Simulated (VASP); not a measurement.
A run of VASP 6.6.1 is set up as follows.

Contents of INCAR:

```
  ALGO = Normal
  EDIFF = 1E-6
  ENCUT = 420
  GGA = PE
  GGA_COMPAT = F
  ISIF = 2
  ISMEAR = -1
  ISYM = -1
  LASPH = T
  LCHARG = F
  LREAL = Auto
  LWAVE = F
  NBANDS = 46
  NELM = 120
  PREC = Accurate
  SIGMA = 0.02
```

File KPOINTS:

```
explicit points
4
Reciprocal
  0.25000000   0.25000000   0.25000000 2
  0.25000000   0.25000000   0.75000000 2
  0.25000000   0.75000000   0.25000000 2
  0.25000000   0.75000000   0.75000000 2
```

File POSCAR:

```
BAs
1.0
    4.6717450000      0.0000000000      4.6717450000
    4.6717450000      4.6717450000      0.0000000000
    0.0000000000      4.6717450000      4.6717450000
B As
8 8
Direct
   -0.0112394833      0.0064920067      0.0050443678
   -0.0100301921      0.5137492522      0.0044305714
    0.4863915946      0.0072999489     -0.0023641059
    0.4906784296      0.5012267365     -0.0000189437
   -0.0215505127      0.0116118281      0.5050390165
   -0.0110049885      0.5071455099      0.5118463229
    0.4839720490      0.0130064890      0.4831879737
    0.4931945130      0.4991124302      0.5041775611
    0.3636786682      0.3737935183      0.3788098451
    0.3564390822      0.8770616761      0.3742992180
    0.8608724363      0.3866614081      0.3871143438
    0.8654756413      0.8816421915      0.3731043753
    0.3614514491      0.3789055267      0.8759003327
    0.3713310551      0.8815031642      0.8690844642
    0.8681130926      0.3717979042      0.8872676056
    0.8626215686      0.8839940964      0.8809102380
```

Potentials or basis: VASP PAW PBE potentials, release 64 (B, As).

The run is started by

```bash
$ cat potpaw_PBE.64/B/POTCAR potpaw_PBE.64/As/POTCAR > POTCAR
$ mpirun -np 1 vasp_std > vasp.out
```

Problem. Predict the pressure.

Solution. 14.8 GPa.

Problem. Predict the band gap on the k mesh.

Solution. 1.87 eV.

Problem. What does it give for the largest force?

Solution. 1.793 eV/Å.

Forces on the atoms (eV/Å):
```
B    0.360 -0.883  0.558
B   -0.888 -0.093  0.166
B   -0.090  0.111  0.470
B    0.210  0.327  0.113
B    0.229 -0.192  0.320
B   -0.063 -0.147  0.040
B   -0.705 -0.197  1.637
B   -0.189  0.268 -0.776
As   1.039  0.498 -0.725
As   0.050  0.067 -0.011
As   0.309 -0.949 -0.183
As  -0.576  0.711  0.011
As   0.321  0.331  0.268
As  -0.601 -0.541 -0.631
As   0.629  0.870 -0.758
As  -0.036 -0.182 -0.499
```

Caveat: the cell stands under pressure; the atoms stand as in a frame of molecular dynamics; a shifted mesh leaves out Γ, where band edges can lie; forces of over 1 eV/Å act on the atoms, so gaps and moduli don't describe the material at rest. A k mesh can miss the band edges.

The PBE single point behind this (16 atoms in its input) took 43 s (wall time) on one MPI rank of Intel Xeon 6975P-C (Granite Rapids). The host was shared, so the time is rough.
